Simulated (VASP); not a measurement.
# Rb (Immm) in VASP: notebook

Rb is run at these levels: PBEsol; tasks: single point.

Program: VASP 6.6.1. These are calculated values, not measurements. Logs are shortened: lines on timing, memory, paths and dates and some standing lists are left out, and cuts for length are marked.

## 1. The cell of the first run

The structure is orthorhombic, space group Immm (No. 71). Conventional cell: a = 5.122 Å, b = 5.173 Å, c = 7.280 Å, α = 90.00°, β = 90.00°, γ = 90.00°.

## 2. Single point, PBEsol

Contents of INCAR:

```
SYSTEM = Rb
  PREC = Accurate
  ENCUT = 500
  EDIFF = 1E-6
  ISMEAR = -1
  SIGMA = 0.1
  LREAL = .FALSE.
  LASPH = .TRUE.
  NELM = 120
  ALGO = Normal
  ISIF = 2
  LWAVE = .FALSE.
  LCHARG = .FALSE.
  GGA = PS
  NBANDS = 10
  GGA_COMPAT = .FALSE.
```

Contents of KPOINTS:

```
Automatic mesh
0
G
  8 8 8
  0 0 0
```

Contents of POSCAR:

```
Rb
1.0
   -0.0181994234      3.6398846700      3.6398846700
    3.6398846700     -0.0181994234      3.6398846700
    3.6216852466      3.6216852466      0.0000000000
Rb
1
Direct
    0.0000000000      0.0000000000      0.0000000000
```

Potentials or basis: VASP PAW PBE potentials, release 64 (Rb_sv).

Launch:

```
cat potpaw_PBE.64/Rb_sv/POTCAR > POTCAR
mpirun -np 1 vasp_std > vasp.out
```

OUTCAR:

```text
SYSTEM = Rb
   PREC = Accurate
   ENCUT = 500
   EDIFF = 1E-6
   ISMEAR = -1
   LREAL = .FALSE.
   LASPH = .TRUE.
   NELM = 120
   ISIF = 2
   GGA = PS

 ion  position               nearest neighbor table
   1  0.000  0.000  0.000-

  LATTYP: Found a body centered orthorhombic cell.
 ALAT       =     5.1218363944
 B/A-ratio  =     1.0100502513
 C/A-ratio  =     1.4213201632

  Lattice vectors:

 A1 = (   0.0181994234,  -3.6398846700,  -3.6398846700)
 A2 = (  -0.0181994234,   3.6398846700,  -3.6398846700)
 A3 = (   3.6398846700,  -0.0181994234,   3.6398846700)

Analysis of symmetry for initial positions (statically):
=====================================================================
 Subroutine PRICEL returns:
 Original cell was already a primitive cell.

 Routine SETGRP: Setting up the symmetry group for a
 body centered orthorhombic supercell.

 Subroutine GETGRP returns: Found  8 space group operations
 (whereof  8 operations were pure point group operations)
 out of a pool of  8 trial point group operations.

The static configuration has the point symmetry D_2h.

Analysis of symmetry for dynamics (positions and initial velocities):
=====================================================================
 Subroutine PRICEL returns:
 Original cell was already a primitive cell.

 Routine SETGRP: Setting up the symmetry group for a
 body centered orthorhombic supercell.

 Subroutine GETGRP returns: Found  8 space group operations
 (whereof  8 operations were pure point group operations)
 out of a pool of  8 trial point group operations.

The dynamic configuration has the point symmetry D_2h.

 Subroutine INISYM returns: Found  8 space group operations
 (whereof  8 operations are pure point group operations),
 and found     1 'primitive' translations

----------------------------------------------------------------------------------------

                                     Primitive cell

  volume of cell :      96.4455

  direct lattice vectors                    reciprocal lattice vectors
    -0.018199423  3.639884670  3.639884670    -0.136683572  0.136683572  0.137366990
     3.639884670 -0.018199423  3.639884670     0.136683572 -0.136683572  0.137366990
     3.621685247  3.621685247  0.000000000     0.138057276  0.138057276 -0.137366990

  length of vectors
     5.147606438  5.147606438  5.121836394     0.237138119  0.237138119  0.238724345

  position of ions in fractional coordinates (direct lattice)
     0.000000000  0.000000000  0.000000000

  ion indices of the primitive-cell ions
   primitive index   ion index
                 1           1

----------------------------------------------------------------------------------------

 KPOINTS: Automatic mesh

Automatic generation of k-mesh.
 Grid dimensions read from file:
 generate k-points for:    8    8    8

 Generating k-lattice:

  Cartesian coordinates                     Fractional coordinates (reciprocal lattice)
    -0.017085446  0.017085446  0.017170874     0.125000000 -0.000000000  0.000000000
     0.017085446 -0.017085446  0.017170874    -0.000000000  0.125000000  0.000000000
     0.017257160  0.017257160 -0.017170874     0.000000000  0.000000000  0.125000000

  Length of vectors
     0.029642265  0.029642265  0.029840543

  Shift w.r.t. Gamma in fractional coordinates (k-lattice)
     0.000000000  0.000000000  0.000000000

 Subroutine IBZKPT returns following result:
 ===========================================

 Found     95 irreducible k-points:

 Following reciprocal coordinates:
            Coordinates               Weight
  0.000000  0.000000  0.000000      1.000000
  0.125000 -0.000000  0.000000      4.000000
  0.250000 -0.000000  0.000000      4.000000
  0.375000  0.000000  0.000000      4.000000
  0.500000 -0.000000  0.000000      2.000000
  0.125000  0.125000  0.000000      2.000000
[... 16 lines left out ...]
  0.125000 -0.000000  0.125000      4.000000
  0.250000 -0.000000  0.125000      8.000000
 [... further k-points ...]
   k-points           NKPTS =     95   k-points in BZ     NKDIM =     95   number of bands    NBANDS=     10
   number of dos      NEDOS =    301   number of ions     NIONS =      1
   total plane-waves  NPLWV =  64000
   dimension x,y,z NGX =    40 NGY =   40 NGZ =   40
   dimension x,y,z NGXF=    80 NGYF=   80 NGZF=   80
   ions per type =               1
   NGX,Y,Z   is equivalent  to a cutoff of  12.92, 12.92, 12.98 a.u.
   NGXF,Y,Z  is equivalent  to a cutoff of  25.84, 25.84, 25.97 a.u.
 SYSTEM =  Rb
   PREC   = accura    normal or accurate (medium, high low for compatibility)
   ISTART =      0    job   : 0-new  1-cont  2-samecut
   ICHARG =      2    charge: 1-file 2-atom 10-const
   ISPIN  =      1    spin polarized calculation?
   LNONCOLLINEAR =      F non collinear calculations
   LSORBIT =      F    spin-orbit coupling
   LASPH  =      T    aspherical Exc in radial PAW
   ENCUT  =  500.0 eV  36.75 Ry    6.06 a.u.   9.39  9.39  9.34*2*pi/ulx,y,z
   NELM   =    120;   NELMIN=  2; NELMDL= -5     # of ELM steps
   EDIFF  = 0.1E-05   stopping-criterion for ELM
   LREAL  =      F    real-space projection
   EDIFFG = 0.1E-04   stopping-criterion for IOM
   NSW    =      0    number of steps for IOM
   IBRION =     -1    ionic relax: 0-MD 1-quasi-New 2-CG
   NFREE  =      0    steps in history (QN), initial steepest desc. (CG)
   ISIF   =      2    stress and relaxation
   ISYM   =      2    0-nonsym 1-usesym 2-fastsym
   POTIM  = 0.5000    time-step for ionic-motion
   TEBEG  =    0.0;   TEEND  =   0.0 temperature during run
   PSTRESS=    0.0 pullay stress
   NELECT =       9.0000    total number of electrons
   NUPDOWN=      -1.0000    fix difference up-down
   EMIN   =  10.00;   EMAX   =-10.00  energy-range for DOS
   EFERMI =   0.00;   METHOD = LEGACY
   ISMEAR =    -1;   SIGMA  =   0.10  broadening in eV -4-tet -1-fermi 0-gaus
   EFERMI_NEDOS =   21; number of points for ismear=-14 and -15
   IALGO  =     38    algorithm
   IMIX   =      4    mixing-type and parameters
     AMIX     =   0.40;   BMIX     =  1.00
     AMIX_MAG =   1.60;   BMIX_MAG =  1.00
  volume/ion in A,a.u.               =      96.45       650.85
  Fermi-wavevector in a.u.,A,eV,Ry     =   0.742554  1.403225  7.502078  0.551387
  Thomas-Fermi vector in A             =   1.837461
   LORBIT       =      0    0 simple, 1 ext, 2 COOP (PROOUT), +10 PAW based schemes
   GGA     = PS    functional components
   LHFCALC =     F    Hartree Fock is set to
   AEXX    =    0.0000 exact exchange contribution
   IVDW    =     0    specifies the selected vdW correction
   LEPSILON=     F    determine dielectric tensor
   LRPA    =     F    only Hartree local field effects (RPA)
 non-spin polarized calculation
  energy-cutoff  :      500.00
  volume of cell :       96.45
 maximum number of plane-waves:      2475
 NGX is ok and might be reduce to    40

 number of electron       9.0000000 magnetization

 Free energy of the ion-electron system (eV)
  ---------------------------------------------------
  ext. energy  EPLUGINS =         0.00000000
  ---------------------------------------------------
  free energy    TOTEN  =        -1.03068849 eV

  energy without entropy =       -0.99817178  energy(sigma->0) =       -1.01443014

 E-fermi :  -0.1977     XC(G=0):  -5.3778

 val. band max:       -0.2989119612   @ k =   0.1250   0.1250   0.5000
 cond. band min:      -0.1327805144   @ k =  -0.1250   0.3750   0.2500
 fundamental gap:      0.1661314469
 Fermi energy:        -0.1976914114

 k-point     1 :       0.0000    0.0000    0.0000
  band No.  band energies     occupation
      1     -29.0620      2.00000
      2     -13.1152      2.00000
      3     -13.1149      2.00000
      4     -13.1145      2.00000
      5      -2.0736      2.00000
      6       3.3366      0.00000
      7       3.3703      0.00000
      8       3.4056      0.00000
      9       4.6590      0.00000
     10       4.6591      0.00000

 k-point     2 :       0.1250   -0.0000    0.0000
  band No.  band energies     occupation
      1     -29.0616      2.00000
      2     -13.1264      2.00000
      3     -13.1165      2.00000
      4     -13.1160      2.00000
      5      -1.9099      2.00000
      6       2.9085      0.00000
      7       3.4184      0.00000
      8       3.4674      0.00000
      9       4.4921      0.00000
     10       4.4982      0.00000

 k-point     3 :       0.2500   -0.0000    0.0000
  band No.  band energies     occupation
      1     -29.0606      2.00000
      2     -13.1536      2.00000
      3     -13.1201      2.00000
      4     -13.1199      2.00000
      5      -1.4396      1.99999
      6       2.0789      0.00000
      7       3.4112      0.00000
      8       3.4604      0.00000
      9       4.4938      0.00000
     10       4.5116      0.00000

 k-point     4 :       0.3750    0.0000    0.0000
  band No.  band energies     occupation
      1     -29.0596      2.00000
      2     -13.1803      2.00000
      3     -13.1237      2.00000
      4     -13.1237      2.00000
      5      -0.7271      1.99001
      6       1.1714      0.00000
      7       3.2414      0.00000
      8       3.2871      0.00000
      9       5.0225      0.00000
     10       5.0723      0.00000

 k-point     5 :       0.5000   -0.0000    0.0000
  band No.  band energies     occupation
      1     -29.0592      2.00000
      2     -13.1913      2.00000
      3     -13.1252      2.00000
      4     -13.1251      2.00000
      5      -0.0487      0.36783
      6       0.4361      0.00353
      7       3.1583      0.00000
      8       3.2035      0.00000
      9       5.1821      0.00000
     10       5.4115      0.00000

 k-point     6 :       0.1250    0.1250    0.0000
  band No.  band energies     occupation
      1     -29.0614      2.00000
      2     -13.1260      2.00000
      3     -13.1194      2.00000
      4     -13.1186      2.00000
      5      -1.8541      2.00000
      6       2.9260      0.00000
      7       3.3778      0.00000
      8       3.4491      0.00000
      9       4.0160      0.00000
     10       4.7660      0.00000
[... 183 lines left out ...]
 k-point    21 :       0.5000    0.5000    0.0000
  band No.  band energies     occupation
      1     -29.0582      2.00000
      2     -13.1876      2.00000
      3     -13.1441      2.00000
      4     -13.1424      2.00000
      5       0.4812      0.00225
      6       1.1543      0.00000
      7       1.6645      0.00000
      8       4.0613      0.00000
      9       4.1768      0.00000
     10       4.4673      0.00000

 k-point    22 :      -0.0000   -0.0000    0.1250
  band No.  band energies     occupation
      1     -29.0616      2.00000
      2     -13.1262      2.00000
      3     -13.1168      2.00000
      4     -13.1164      2.00000
      5      -1.9076      2.00000
      6       2.9475      0.00000
      7       3.4001      0.00000
      8       3.4486      0.00000
      9       4.4797      0.00000
     10       4.4855      0.00000

 k-point    23 :       0.1250   -0.0000    0.1250
  band No.  band energies     occupation
      1     -29.0614      2.00000
      2     -13.1260      2.00000
      3     -13.1190      2.00000
      4     -13.1190      2.00000
      5      -1.8541      2.00000
      6       2.9251      0.00000
      7       3.4126      0.00000
      8       3.4148      0.00000
      9       4.0168      0.00000
     10       4.7658      0.00000

 k-point    24 :       0.2500   -0.0000    0.1250
  band No.  band energies     occupation
      1     -29.0607      2.00000
      2     -13.1459      2.00000
      3     -13.1234      2.00000
      4     -13.1224      2.00000
      5      -1.4872      1.99999
      6       2.3421      0.00000
      7       3.2492      0.00000
      8       3.4478      0.00000
      9       3.8995      0.00000
     10       4.8525      0.00000

 [... further k-points ...]

------------------------ aborting loop because EDIFF is reached ----------------------------------------

  FORCE on cell =-STRESS in cart. coord.  units (eV):
  Direction    XX          YY          ZZ          XY          YZ          ZX
  --------------------------------------------------------------------------------------
  -------------------------------------------------------------------------------------
  Total       -0.1476523     -0.1476523     -0.1477653      0.0092196      0.0000000      0.0000000
  in kB       -2.4528370     -2.4528370     -2.4547140      0.1531580      0.0000000      0.0000000
  external PRESSURE =      -2.4534627 kB  Pullay stress =       0.0000000 kB

 VOLUME and BASIS-vectors are now :
 -----------------------------------------------------------------------------
  energy-cutoff  :      500.00
  volume of cell :       96.45
      direct lattice vectors                 reciprocal lattice vectors
    -0.018199423  3.639884670  3.639884670    -0.136683572  0.136683572  0.137366990
     3.639884670 -0.018199423  3.639884670     0.136683572 -0.136683572  0.137366990
     3.621685247  3.621685247  0.000000000     0.138057276  0.138057276 -0.137366990

 POSITION                                       TOTAL-FORCE (eV/Angst)
 -----------------------------------------------------------------------------------
      0.00000      0.00000      0.00000        -0.000000      0.000000      0.000000
 -----------------------------------------------------------------------------------
    total drift:                               -0.000000      0.000000     -0.000000

  FREE ENERGIE OF THE ION-ELECTRON SYSTEM (eV)
  ---------------------------------------------------
  free  energy   TOTEN  =        -1.0306884904 eV

  energy  without entropy=       -0.9981717829  energy(sigma->0) =       -1.01443014
```

Run time: 1.9 min. Hardware: 1 thread of Intel Xeon (Emerald Rapids), shared host; peak memory 0.27 GiB.

What came out:

| Quantity | Value |
| --- | --- |
| Free energy | -1.0307 eV |
| Pressure | -0.2 GPa |
| Band gap on the k mesh | zero (an odd number of electrons rules out a gap without spin polarisation) |

Caveat: the PAW data sets were made with another functional, which shifts forces and pressure a little.

## 3. Single point, PBEsol

Contents of INCAR:

```
SYSTEM = Rb
PREC     = Accurate       ! precision mode
ENCUT    = 500            ! plane-wave cutoff, eV
EDIFF    = 1E-6           ! SCF threshold, eV
ISMEAR   = -1             ! smearing method
SIGMA    = 0.1            ! smearing width, eV
LREAL    = .False.        ! projectors in reciprocal space
LASPH    = .True.         ! aspherical terms in the spheres
NELM     = 120            ! most SCF steps
ALGO     = Normal         ! electronic algorithm
ISIF     = 2              ! what is computed and relaxed
LWAVE    = .False.        ! write WAVECAR
LCHARG   = .False.        ! write CHGCAR
GGA      = PS             ! functional
NBANDS   = 10             ! bands
GGA_COMPAT= .False.
```

Contents of KPOINTS:

```
regular mesh
0
Gamma
  8 8 8
  0 0 0
```

Contents of POSCAR:

```
Rb
1.0
   -0.0090997117      3.6398846700      3.6398846700
    3.6398846700     -0.0090997117      3.6398846700
    3.6307849583      3.6307849583      0.0000000000
Rb
1
Direct
    0.0000000000      0.0000000000      0.0000000000
```

Potentials or basis: VASP PAW PBE potentials, release 64 (Rb_sv).

Launch:

```
cat potpaw_PBE.64/Rb_sv/POTCAR > POTCAR
mpirun -np 1 vasp_std > vasp.out
```

Wall time 84 s (1 thread of Intel Xeon 8481C, shared host); peak memory 0.27 GiB.

The run converged. Its results:

```yaml
Free_energy: -1.0307 eV
Pressure: -0.2 GPa
Band_gap_on_the_k_mesh: zero (an odd number of electrons rules out a gap without spin polarisation)
```

Levels at points of the mesh, in eV from the Fermi level:
```csv
k point,band 3,band 4,band 5,band 6,band 7,band 8
"(0.00, 0.00, 0.00)",-12.92,-12.92,-1.88,3.55,3.57,3.59
"(0.50, 0.00, 0.00)",-12.93,-12.93,0.16,0.64,3.36,3.38
"(0.50, 0.50, 0.00)",-12.95,-12.95,0.68,1.35,1.86,4.29
"(0.00, 0.00, 0.50)",-12.93,-12.93,0.17,0.65,3.35,3.37
"(0.50, 0.00, 0.50)",-12.95,-12.95,0.68,1.35,1.86,4.32
```

Caveat: the PAW data sets were made with another functional, which shifts forces and pressure a little.

(Continued in part 2 of 2.)

The gap in the log of VASP goes by the Fermi energy; the results here count the filled bands.